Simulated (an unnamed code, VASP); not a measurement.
## Cu: VASP beside the unnamed code

The input POSCAR:

```
Cu
1.0
    2.5674438712      0.0000000000      0.0000000000
   -1.2837219356      2.2234716153      0.0000000000
    0.0000000000      0.0000000000      4.1666899825
Cu
2
Direct
    0.6666666667      0.3333333333      0.7500000000
    0.3333333333      0.6666666667      0.2500000000
```

INCAR.step1

```
PREC = Accurate
ENCUT = 520
EDIFF = 1E-5
ISMEAR = -1
SIGMA = 0.05
LREAL = F
LASPH = T
NELM = 100
ALGO = Normal
ISIF = 2
LWAVE = T
LCHARG = F
GGA = PE
NBANDS = 18
```

File INCAR.step2:

```
PREC = Accurate
ENCUT = 520
EDIFF = 1E-6
ISMEAR = -1
SIGMA = 0.05
LREAL = F
LASPH = T
NELM = 100
ALGO = Normal
ISIF = 2
LWAVE = F
LCHARG = F
GGA = PE
LHFCALC = T
HFSCREEN = 0.2079
PRECFOCK = Normal
ISTART = 1
NBANDS = 18
```

KPOINTS

```
Automatic mesh
0
Gamma
  8 8 4
```

Contents of input:

```
crystal:
  lattice:
    - [2.5674438712, 0.0, 0.0]
    - [-1.2837219356, 2.2234716153, 0.0]
    - [0.0, 0.0, 4.1666899825]
  atoms:
    - { symbol: Cu, position: [0.6666666667, 0.3333333333, 0.75] }
    - { symbol: Cu, position: [0.3333333333, 0.6666666667, 0.25] }
hamiltonian:
  xc: hse06
  pseudopotentials: { kind: paw }
kpoints:
  mp_grid: { grid: [8, 8, 4] }
scf:
  occupations: { method: fermi_dirac, width: 0.05 }
output:
  forces: true
  stress: true
  eigenvalues: true
```

Alike in both runs: task single point; functional HSE06; k mesh 8 × 8 × 4; occupations fermi-dirac, width 0.05 eV; no spin polarisation.

|  | VASP | unnamed code |
| --- | --- | --- |
| version | VASP 6.6.1 | unnamed code |
| potentials or method | VASP PAW PBE potentials, release 64 (Cu) | unnamed-code PAW |
| plane-wave cutoff (eV) | 520 | 420 |
| valence electrons in the cell | 22 | 38 |

The unnamed code gave:

- gap on the k mesh at the Fermi level (eV): none
- pressure (GPa): 1.9
- traceless stress, the component that is largest in VASP (GPa): -1.40

Task: What did VASP give for the same quantities?

Result: gap on the k mesh at the Fermi level (eV): none; pressure (GPa): 2.1; traceless stress, the component that is largest in VASP (GPa): -1.34.

A gap of «none» marks a metal or a gap that the smearing closes. VASP's potentials hold 22 valence electrons a cell and the unnamed code's 38, so a difference there can come from the potentials and not from the codes.

The k mesh is coarse, so the values compare programs but aren't converged.

Cost of the runs:

|  | VASP | unnamed code |
| --- | --- | --- |
| wall time | not given | 27 s |
| run on | 1 core | 2 threads |
| processor | virtual AMD Turin | AMD EPYC 7R13 (Zen 3) |
| GPUs | none | 1 NVIDIA H100 GPU |
| launch command | `mpirun -np 1 vasp_std > vasp.out` | not recorded |

Each time is that of a single run on a shared host, so it is rough. A run may also have computed things that aren't shown. The unnamed code was a development build.
